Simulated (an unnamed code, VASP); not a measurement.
## Mg3Zr in VASP and in the unnamed code

The input INCAR:

```
ALGO     = Normal         # electronic algorithm
EDIFF    = 1E-7           # SCF threshold, eV
ENCUT    = 520            # plane-wave cutoff, eV
GGA      = CA             # functional
ISIF     = 2              # what is computed and relaxed
ISMEAR   = 0              # smearing method
LASPH    = True           # aspherical terms in the spheres
LCHARG   = False          # write CHGCAR
LREAL    = False          # projectors in reciprocal space
LWAVE    = False          # write WAVECAR
NBANDS   = 17             # bands
NELM     = 80             # most SCF steps
PREC     = Accurate       # precision mode
SIGMA    = 0.05           # smearing width, eV
```

The input KPOINTS:

```
k-points
0
Gamma
  5 5 5
```

Contents of POSCAR:

```
Mg3Zr
1.0
   -0.0044885738      3.4599014956      3.4671286114
    3.4727072708     -0.0102916953      3.4729318636
    3.4714367707      3.4644342457     -0.0090213792
Mg Zr
3 1
Direct
    0.0028710088      0.0037590601     -0.0055608547
    0.2567503276      0.2505571930      0.2432531525
    0.7562908907      0.7533227041      0.7484008273
    0.5024977574      0.5122107747      0.4882288508
```

Input for the unnamed code:

```yaml
crystal:
  lattice:
    - [-0.00448857378253179, 3.4599014955589458, 3.467128611394559]
    - [3.4727072708017106, -0.010291695331520002, 3.4729318636118243]
    - [3.471436770729566, 3.464434245713458, -0.009021379167696764]
  atoms:
    - { symbol: Mg, position: [0.002871008775105206, 0.003759060108561605, -0.005560854664803724] }
    - { symbol: Mg, position: [0.25675032758569244, 0.2505571930368811, 0.24325315245319448] }
    - { symbol: Mg, position: [0.7562908906638575, 0.7533227040806348, 0.7484008273465736] }
    - { symbol: Zr, position: [0.5024977574133394, 0.5122107746815842, 0.4882288507809096] }
kpoints:
  mp_grid:
    grid: [5, 5, 5]
hamiltonian:
  xc: lda
scf:
  occupations:
    method: gaussian
    width: 0.05
output:
  forces: true
  stress: true
```

Alike in both runs: task single point; functional LDA; k mesh 5 × 5 × 5; occupations gaussian, width 0.05 eV; no spin polarisation.

|  | VASP | unnamed code |
| --- | --- | --- |
| version | VASP 6.6.1 | unnamed code |
| potentials or method | VASP PAW LDA potentials, release 64 (Mg, Zr_sv) | plane waves, PAW |
| plane-wave cutoff (eV) | 520 | 420 |
| valence electrons in the cell | 18 | 42 |

The unnamed code gave:

| Property | Result |
| --- | --- |
| pressure (GPa) | -1.1 |
| traceless stress, the component that is largest in VASP (GPa) | 0.11 |
| rms of the force components (eV/Å) | 0.108 |

Task: What did VASP give for the same quantities?

Result: Pressure (GPa): -1.5; traceless stress, the component that is largest in VASP (GPa): 0.11; rms of the force components (eV/Å): 0.109.

LDA's correlation is that of Perdew and Zunger in VASP and of Perdew and Wang (1992) in the unnamed code. Atom by atom the forces differ by 0.001 eV/Å (rms over components). VASP's potentials hold 18 valence electrons a cell and the unnamed code's 42, so a difference there can come from the potentials and not from the codes.
